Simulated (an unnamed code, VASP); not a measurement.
## Two plane-wave programs on Rh

```xyz
4
Lattice="2.0454 -3.4665 0.0000 2.0454 3.4665 0.0000 0.0000 0.0000 4.0961" Properties=species:S:1:pos:R:3 pbc="T T T"
Rh    2.0454    2.4092    0.3215
Rh    2.0454   -1.0573    1.7265
Rh    2.0454   -2.4092    3.7746
Rh    2.0454    1.0573    2.3696
```

Alike in both runs: task relaxation of cell and atoms; functional PBEsol; k mesh 6 × 6 × 4; occupations gaussian, width 0.1 eV; no spin polarisation.

|  | VASP | unnamed code |
| --- | --- | --- |
| version | VASP 6.6.1 | unnamed code |
| potentials or method | VASP PAW PBE potentials, release 64 (Rh_pv) | scalar-relativistic, plane waves, PAW |
| plane-wave cutoff (eV) | 600 | 420 |
| valence electrons in the cell | 60 | 68 |

```csv
,VASP,unnamed code,unnamed code less VASP
"gap on the k mesh at the Fermi level, each at its own relaxed structure (eV)",none,none,-
relaxed volume (Å³/atom),14.86,14.87,+0.006
relaxed length of the cell vector where the two differ most in proportion (Å),4.597,4.603,+0.0054
```

VASP's potentials were made for PBE, not for PBEsol. A gap of «none» marks a metal or a gap that the smearing closes. VASP's potentials hold 60 valence electrons a cell and the unnamed code's 68, so a difference there can come from the potentials and not from the codes.

The k mesh is coarse, so the values compare programs but aren't converged.
